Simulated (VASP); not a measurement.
# BAs in VASP: notebook

Runs on BAs. Level: PBE. Tasks: G0W0 quasiparticle levels.

All numbers are computed with VASP 6.6.1; they aren't measurements. Logs are shortened: lines on timing, memory, paths and dates and some standing lists are left out, and cuts for length are marked.

**1. The cell of the first run**

The structure is cubic, space group F-43m (No. 216). The conventional cell has a = 4.784 Å, b = 4.784 Å, c = 4.784 Å, α = 90.00°, β = 90.00°, γ = 90.00°. B (site symmetry -43m) has 4 As at 2.07 Å within 2.7 Å. Within 2.7 Å of As (site symmetry -43m) lie 4 B at 2.07 Å.

**2. G0W0 quasiparticle levels, PBE**

The input, POSCAR:

```
BAs
1.0
    0.0000000000      2.3918676074      2.3918676074
    2.3918676074      0.0000000000      2.3918676074
    2.3918676074      2.3918676074      0.0000000000
B As
1 1
Direct
    0.0000000000      0.0000000000      0.0000000000
    0.2500000000      0.2500000000      0.2500000000
```

The input, INCAR.step1:

```
ALGO = Normal
EDIFF = 1E-8
ENCUT = 500
GGA = PE
ISMEAR = 0
LASPH = T
LCHARG = F
LREAL = F
LWAVE = T
NELM = 80
PREC = Accurate
SIGMA = 0.01
```

The input, INCAR.step2:

```
ALGO = Exact
EDIFF = 1E-8
ENCUT = 500
GGA = PE
ISMEAR = 0
ISTART = 1
LASPH = T
LCHARG = F
LOPTICS = T
LREAL = F
LWAVE = T
NBANDS = 118
NELM = 1
PREC = Accurate
SIGMA = 0.01
```

The input, INCAR.step3:

```
ALGO = EVGW0
EDIFF = 1E-8
ENCUT = 500
ENCUTGW = 150.0
GGA = PE
ISMEAR = 0
ISTART = 1
LASPH = T
LCHARG = F
LREAL = F
LWAVE = F
NBANDS = 118
NBANDSGW = 12
NELMGW = 1
NOMEGA = 96
OMEGAMAX = 20
PREC = Accurate
PRECFOCK = Fast
SIGMA = 0.01
```

The input, KPOINTS:

```
k-points
0
Gamma
  6 6 6
```

Potentials or basis: VASP PAW PBE potentials, release 64 (B_GW, As_GW).

The run is started by

```bash
$ cat potpaw_PBE.64/B_GW/POTCAR potpaw_PBE.64/As_GW/POTCAR > POTCAR
$ cp INCAR.step1 INCAR
$ mpirun -np 1 vasp_std > vasp.out
$ cp INCAR.step2 INCAR
$ mpirun -np 1 vasp_std > vasp.out
$ cp INCAR.step3 INCAR
$ mpirun -np 1 vasp_std > vasp.out
```

OUTCAR:

```text
EDIFF = 1E-8
   ENCUT = 500
   ENCUTGW = 150.0
   GGA = PE
   ISMEAR = 0
   ISTART = 1
   LASPH = T
   LREAL = F
   NELMGW = 1
   PREC = Accurate
   PRECFOCK = Fast

 ion  position               nearest neighbor table
   1  0.000  0.000  0.000-   2 2.07   2 2.07   2 2.07   2 2.07
   2  0.250  0.250  0.250-   1 2.07   1 2.07   1 2.07   1 2.07

  LATTYP: Found a face centered cubic cell.
 ALAT       =     4.7837352148

  Lattice vectors:

 A1 = (   0.0000000000,   2.3918676074,   2.3918676074)
 A2 = (   2.3918676074,   0.0000000000,   2.3918676074)
 A3 = (   2.3918676074,   2.3918676074,   0.0000000000)

Analysis of symmetry for initial positions (statically):
=====================================================================
 Subroutine PRICEL returns:
 Original cell was already a primitive cell.

 Routine SETGRP: Setting up the symmetry group for a
 face centered cubic supercell.

 Subroutine GETGRP returns: Found 24 space group operations
 (whereof 24 operations were pure point group operations)
 out of a pool of 48 trial point group operations.

The static configuration has the point symmetry T_d .

Analysis of symmetry for dynamics (positions and initial velocities):
=====================================================================
 Subroutine PRICEL returns:
 Original cell was already a primitive cell.

 Routine SETGRP: Setting up the symmetry group for a
 face centered cubic supercell.

 Subroutine GETGRP returns: Found 24 space group operations
 (whereof 24 operations were pure point group operations)
 out of a pool of 48 trial point group operations.

The dynamic configuration has the point symmetry T_d .

 Subroutine INISYM returns: Found 24 space group operations
 (whereof 24 operations are pure point group operations),
 and found     1 'primitive' translations

----------------------------------------------------------------------------------------

[... 79 lines left out ...]
   LSORBIT =      F    spin-orbit coupling
   LASPH  =      T    aspherical Exc in radial PAW
   ENCUT  =  500.0 eV  36.75 Ry    6.06 a.u.   6.17  6.17  6.17*2*pi/ulx,y,z
   NELM   =     60;   NELMIN=  2; NELMDL=  0     # of ELM steps
   EDIFF  = 0.1E-07   stopping-criterion for ELM
   LREAL  =      F    real-space projection
   EDIFFG = 0.1E-06   stopping-criterion for IOM
   NSW    =      0    number of steps for IOM
   IBRION =     -1    ionic relax: 0-MD 1-quasi-New 2-CG
   NFREE  =      0    steps in history (QN), initial steepest desc. (CG)
   ISIF   =      0    stress and relaxation
   ISYM   =      3    0-nonsym 1-usesym 2-fastsym
   POTIM  = 0.5000    time-step for ionic-motion
   TEBEG  =    0.0;   TEEND  =   0.0 temperature during run
   PSTRESS=    0.0 pullay stress
   NELECT =       8.0000    total number of electrons
   NUPDOWN=      -1.0000    fix difference up-down
   EMIN   =  10.00;   EMAX   =-10.00  energy-range for DOS
   EFERMI =   0.00;   METHOD = LEGACY
   ISMEAR =     0;   SIGMA  =   0.01  broadening in eV -4-tet -1-fermi 0-gaus
   EFERMI_NEDOS =   21; number of points for ismear=-14 and -15
   IALGO  =     38    algorithm
   IMIX   =      4    mixing-type and parameters
     AMIX     =   0.40;   BMIX     =  1.00
     AMIX_MAG =   1.60;   BMIX_MAG =  1.00
  volume/ion in A,a.u.               =      13.68        92.34
  Fermi-wavevector in a.u.,A,eV,Ry     =   1.086487  2.053162 16.061039  1.180453
  Thomas-Fermi vector in A             =   2.222624
   LORBIT       =      0    0 simple, 1 ext, 2 COOP (PROOUT), +10 PAW based schemes
   GGA     = PE    functional components
   LHFCALC =     T    Hartree Fock is set to
   PRECFOCK=fast      Normal, Fast or Accurate (Low or Medium for compatibility)
   ENCUT4O =  -1.0   cutoff for four orbital integrals eV
   NKREDX  =     1    reduce k-point grid by
   NKREDY  =     1    reduce k-point grid by
   NKREDZ  =     1    reduce k-point grid by
   AEXX    =    1.0000 exact exchange contribution
   HFSCREEN=    0.0000 screening length (either q_TF or 0.3 A-1)
   HFSCREENC=   0.0000 screening length for correlation (either q_TF or 0.3 A-1)
   ENCUTFOCK=  -1.0 apply spherical cutoff to Coloumb kernel
   IVDW    =     0    specifies the selected vdW correction
   LEPSILON=     F    determine dielectric tensor
   LRPA    =     F    only Hartree local field effects (RPA)
   LRPAFORCE           =     F    calculate RPA forces
   ENCUTGW             = 150.0    cutoff for response function in eV
   ENCUTGWSOFT         = 120.0    soft cutoff for Coulomb kernel in GW response function in eV
   ENCUTLF             =  -1.0    cutoff for local field effects
   NELMGW              =     1    number of iterations in solving QP/BSE equation
   NELMHF              =     1    number of iterations in the inner HF iteration
   NKREDLFX            =     1    NKREDLFY  =   1   NKREDLFZ  =   1
 non-spin polarized calculation
 Gauss-broadening in eV      SIGMA  =   0.01
  energy-cutoff  :      500.00
  volume of cell :       27.37
 maximum number of plane-waves:       725
 NGX is ok and might be reduce to    28
  NGX = 14; NGY = 14; NGZ = 14
   NGX = 13   NGY = 13   NGZ = 13
 maximum number of plane-waves:       125

 QP shifts <psi_nk| G(iteration)W_0 |psi_nk>: iteration 1
 for sc-GW calculations column KS-energies equals QP-energies in previous step
 and V_xc(KS)=  KS-energies - (<T + V_ion + V_H > + <T+V_H+V_ion>^1  + <V_x>^1)

 k-point   1 :       0.0000    0.0000    0.0000
  band No.  KS-energies  QP-energies   sigma(KS)   V_xc(KS)     V^pw_x(r,r')   Z            occupation Imag(sigma)

      1      -9.2446      -9.9430     -12.6552     -11.6455     -19.5829       0.6917       2.0000       1.1386
      2       6.1230       5.6015     -13.2376     -12.5769     -13.9783       0.7893       2.0000       0.0200
      3       6.1230       5.6015     -13.2376     -12.5769     -13.9783       0.7893       2.0000       0.0200
      4       6.1230       5.6015     -13.2376     -12.5769     -13.9783       0.7893       2.0000       0.0200
      5       9.3911       9.6850     -11.0013     -11.3753      -6.7459       0.7860       0.0000      -0.0551
      6       9.3911       9.6850     -11.0013     -11.3753      -6.7459       0.7860       0.0000      -0.0551
      7       9.3911       9.6850     -11.0013     -11.3753      -6.7459       0.7860       0.0000      -0.0551
      8      10.7298      11.2759     -11.8921     -12.6097      -6.6783       0.7611       0.0000      -0.0786
      9      15.6710      15.6663      -8.9300      -8.9240      -3.1035       0.7798       0.0000      -0.2246
     10      19.0544      19.0719     -10.3725     -10.3950      -4.3811       0.7775       0.0000      -0.3165
     11      19.0544      19.0719     -10.3725     -10.3950      -4.3811       0.7775       0.0000      -0.3165
     12      20.4697      20.4574      -9.0406      -9.0248      -2.5217       0.7753       0.0000      -0.4489
[... 228 lines left out ...]
      1      -4.9581      -5.4778     -13.0280     -12.3161     -18.2382       0.7299       2.0000       0.5722
      2      -2.0656      -2.8176     -13.0560     -11.9986     -17.4635       0.7112       2.0000       0.3034
      3       0.9908       0.2945     -12.2092     -11.2823     -14.7304       0.7513       2.0000       0.0768
      4       1.1860       0.4919     -12.2357     -11.3146     -14.6800       0.7535       2.0000       0.0727
      5       9.8919       9.9829     -10.4339     -10.5503      -5.7394       0.7830       0.0000      -0.0661
      6      10.0955      10.3465     -10.4562     -10.7768      -5.7063       0.7828       0.0000      -0.0678
      7      14.7373      14.9967     -11.1722     -11.5206      -4.9350       0.7443       0.0000      -0.2150
      8      14.9786      15.2953     -10.9422     -11.3627      -4.8140       0.7533       0.0000      -0.2163
      9      18.3928      18.6562     -11.3892     -11.7465      -4.1618       0.7370       0.0000      -0.4640
     10      21.7155      21.9721     -11.3316     -11.6723      -4.1481       0.7533       0.0000      -0.7147
     11      21.9220      21.9517     -10.4314     -10.4707      -3.3636       0.7560       0.0000      -0.6237
     12      24.8214      25.0330     -10.6683     -10.9506      -3.4469       0.7496       0.0000      -0.8854
```

It took 3.6 min on 1 thread of Intel Xeon 8259CL, shared host; peak memory 0.56 GiB.

Results:

```
Quasiparticle gap                                   : 1.88 eV
Least direct quasiparticle gap                      : 4.08 eV
Band gap of the starting levels on the mesh         : 1.27 eV
Least direct gap of the starting levels on the mesh : 3.27 eV
```

Caveat: the k points lie up to 0.38 Å⁻¹ apart; bands, screening cutoff and mesh are small and nothing is extrapolated, so the quasiparticle values aren't converged.

**3. G0W0 quasiparticle levels, PBE**

This run uses another cell than the first one, of 13.55 Å³/atom.

The input, POSCAR:

```
BAs
1.0
   -0.0159457840      2.3759218234      2.3759218234
    2.3759218234     -0.0159457840      2.3759218234
    2.3759218234      2.3759218234     -0.0159457840
B As
1 1
Direct
   -0.0002922511     -0.0002922511     -0.0002922511
    0.2502922511      0.2502922511      0.2502922511
```

The input, INCAR.step1:

```
ALGO = Normal ; EDIFF = 1E-8
ENCUT = 500 ; GGA = PE
ISMEAR = 0 ; LASPH = True
LCHARG = False ; LREAL = False
LWAVE = True ; NELM = 60
PREC = Accurate ; SIGMA = 0.01
```

The input, INCAR.step2:

```
ALGO = Exact ; EDIFF = 1E-8
ENCUT = 500 ; GGA = PE
ISMEAR = 0 ; ISTART = 1
LASPH = True ; LCHARG = False
LOPTICS = True ; LREAL = False
LWAVE = True ; NBANDS = 117
NELM = 1 ; PREC = Accurate
SIGMA = 0.01
```

The input, INCAR.step3:

```
ALGO = EVGW0 ; EDIFF = 1E-8
ENCUT = 500 ; ENCUTGW = 150.0
GGA = PE ; ISMEAR = 0
ISTART = 1 ; LASPH = True
LCHARG = False ; LREAL = False
LWAVE = False ; NBANDS = 117
NBANDSGW = 12 ; NELMGW = 1
NOMEGA = 96 ; OMEGAMAX = 30
PREC = Accurate ; PRECFOCK = Fast
SIGMA = 0.01
```

KPOINTS is that of step 2.

Potentials or basis: VASP PAW PBE potentials, release 64 (B_GW, As_GW).

The run is started by

```bash
$ cat potpaw_PBE.64/B_GW/POTCAR potpaw_PBE.64/As_GW/POTCAR > POTCAR
$ cp INCAR.step1 INCAR
$ mpirun -np 1 vasp_std > vasp.out
$ cp INCAR.step2 INCAR
$ mpirun -np 1 vasp_std > vasp.out
$ cp INCAR.step3 INCAR
$ mpirun -np 1 vasp_std > vasp.out
```

OUTCAR:

```text
EDIFF = 1E-8
   ENCUT = 500
   ENCUTGW = 150.0
   GGA = PE
   ISMEAR = 0
   ISTART = 1
   LASPH = True
   LREAL = False
   NELMGW = 1
   PREC = Accurate
   PRECFOCK = Fast

 ion  position               nearest neighbor table
   1  1.000  1.000  1.000-   2 2.06   2 2.07   2 2.07   2 2.07
   2  0.250  0.250  0.250-   1 2.06   1 2.07   1 2.07   1 2.07

  LATTYP: Found a trigonal (rhomboedric) cell.
 ALAT       =     3.3600987024
 COS(alpha) =     0.4932774813

  Lattice vectors:

 A1 = (  -0.0159457840,   2.3759218234,   2.3759218234)
 A2 = (   2.3759218234,  -0.0159457840,   2.3759218234)
 A3 = (   2.3759218234,   2.3759218234,  -0.0159457840)

Analysis of symmetry for initial positions (statically):
=====================================================================
 Subroutine PRICEL returns:
 Original cell was already a primitive cell.
[... 167 lines left out ...]
   NKREDLFX            =     1    NKREDLFY  =   1   NKREDLFZ  =   1
 non-spin polarized calculation
 Gauss-broadening in eV      SIGMA  =   0.01
  energy-cutoff  :      500.00
  volume of cell :       27.09
 maximum number of plane-waves:       700
 NGX is ok and might be reduce to    28
  NGX = 14; NGY = 14; NGZ = 14
   NGX = 13   NGY = 13   NGZ = 13
 maximum number of plane-waves:       118
 NGX is ok and might be reduce to    14

 QP shifts <psi_nk| G(iteration)W_0 |psi_nk>: iteration 1
 for sc-GW calculations column KS-energies equals QP-energies in previous step
 and V_xc(KS)=  KS-energies - (<T + V_ion + V_H > + <T+V_H+V_ion>^1  + <V_x>^1)

 k-point   1 :       0.0000    0.0000    0.0000
  band No.  KS-energies  QP-energies   sigma(KS)   V_xc(KS)     V^pw_x(r,r')   Z            occupation Imag(sigma)

      1      -9.2253      -9.9595     -12.7189     -11.6660     -19.6277       0.6973       2.0000       1.2253
      2       6.2087       5.6887     -13.2499     -12.5915     -13.9964       0.7897       2.0000       0.0341
      3       6.2087       5.6887     -13.2499     -12.5915     -13.9964       0.7897       2.0000       0.0341
      4       6.2853       5.7689     -13.2860     -12.6319     -14.0395       0.7896       2.0000       0.0342
      5       9.4634       9.7635     -11.0125     -11.3938      -6.7796       0.7868       0.0000      -0.0820
      6       9.4634       9.7635     -11.0125     -11.3938      -6.7796       0.7868       0.0000      -0.0820
      7       9.6041       9.9127     -11.0336     -11.4265      -6.7555       0.7855       0.0000      -0.0839
      8      10.9853      11.5410     -11.8815     -12.6127      -6.6401       0.7601       0.0000      -0.1178
      9      15.8334      15.8570      -8.9382      -8.9685      -3.1226       0.7812       0.0000      -0.2702
     10      19.2074      19.2451     -10.3790     -10.4275      -4.4018       0.7785       0.0000      -0.3613
     11      19.2074      19.2451     -10.3790     -10.4275      -4.4018       0.7785       0.0000      -0.3613
     12      20.5971      20.5533      -9.1276      -9.0717      -2.5431       0.7829       0.0000      -0.6242
[... 356 lines left out ...]
      1      -4.8823      -5.4252     -13.0784     -12.3349     -18.2657       0.7300       2.0000       0.6272
      2      -2.0036      -2.7797     -13.1059     -12.0255     -17.5053       0.7184       2.0000       0.3635
      3       1.0433       0.3435     -12.2364     -11.3081     -14.7731       0.7538       2.0000       0.1175
      4       1.2450       0.5495     -12.2643     -11.3423     -14.7272       0.7543       2.0000       0.1122
      5       9.9757      10.0922     -10.4437     -10.5923      -5.7575       0.7835       0.0000      -0.0979
      6      10.2571      10.5006     -10.4707     -10.7813      -5.7245       0.7841       0.0000      -0.1004
      7      14.8719      15.1591     -11.1244     -11.5080      -4.9307       0.7487       0.0000      -0.2677
      8      15.1935      15.5290     -10.9806     -11.4253      -4.8362       0.7544       0.0000      -0.2721
      9      18.5844      18.8803     -11.3770     -11.7773      -4.1734       0.7394       0.0000      -0.5256
     10      21.9417      22.2321     -11.2897     -11.6742      -4.1378       0.7553       0.0000      -0.7714
     11      22.1124      22.1823     -10.4470     -10.5390      -3.3954       0.7595       0.0000      -0.6831
     12      25.0547      25.3124     -10.6583     -10.9998      -3.4604       0.7547       0.0000      -0.9494

 [... further k-points ...]
```

OUTCAR.step1:

```text
EDIFF = 1E-8
   ENCUT = 500
   GGA = PE
   ISMEAR = 0
   LASPH = True
[... 486 lines left out ...]
 -----------------------------------------------------------------------------------
      4.73451      4.73451      4.73451        -0.005806     -0.005806     -0.005806
      1.18536      1.18536      1.18536         0.005806      0.005806      0.005806
 -----------------------------------------------------------------------------------
    total drift:                                0.000099      0.000099      0.000099

  FREE ENERGIE OF THE ION-ELECTRON SYSTEM (eV)
  ---------------------------------------------------
  free  energy   TOTEN  =       -11.3902886979 eV

  energy  without entropy=      -11.3902886979  energy(sigma->0) =      -11.39028870
```

OUTCAR.step2:

```text
EDIFF = 1E-8
   ENCUT = 500
   GGA = PE
   ISMEAR = 0
[... 1014 lines left out ...]
  --------------------------------------------------------------------------------------------------------------
     0.00000    11.59737    11.59737    11.59737    -0.06813    -0.06813    -0.06813
     1.88032    13.35019    13.35019    13.35019    -0.10072    -0.10072    -0.10072
     3.76063    28.16263    28.16263    28.16263    -0.00352    -0.00352    -0.00352
     5.64095   -31.61950   -31.61950   -31.61950     1.48607     1.48607     1.48607
     7.52126    -2.69312    -2.69312    -2.69312     0.04829     0.04829     0.04829
     9.40158    -7.60935    -7.60935    -7.60935    -0.24445    -0.24445    -0.24445
[... 92 lines left out ...]
   184.27093     0.98683     0.98683     0.98683    -0.00000    -0.00000    -0.00000
   186.15125     0.98710     0.98710     0.98710    -0.00000    -0.00000    -0.00000
```

Wall time 7.6 min (1 thread of Intel Xeon 8259CL, shared host); peak memory 0.62 GiB.

Results:

```yaml
Quasiparticle_gap: 1.82 eV
Least_direct_quasiparticle_gap: 3.99 eV
Band_gap_of_the_starting_levels_on_the_mesh: 1.21 eV
Least_direct_gap_of_the_starting_levels_on_the_mesh: 3.18 eV
```

Caveat: the k points lie up to 0.38 Å⁻¹ apart; bands, screening cutoff and mesh are small and nothing is extrapolated, so the quasiparticle values aren't converged.
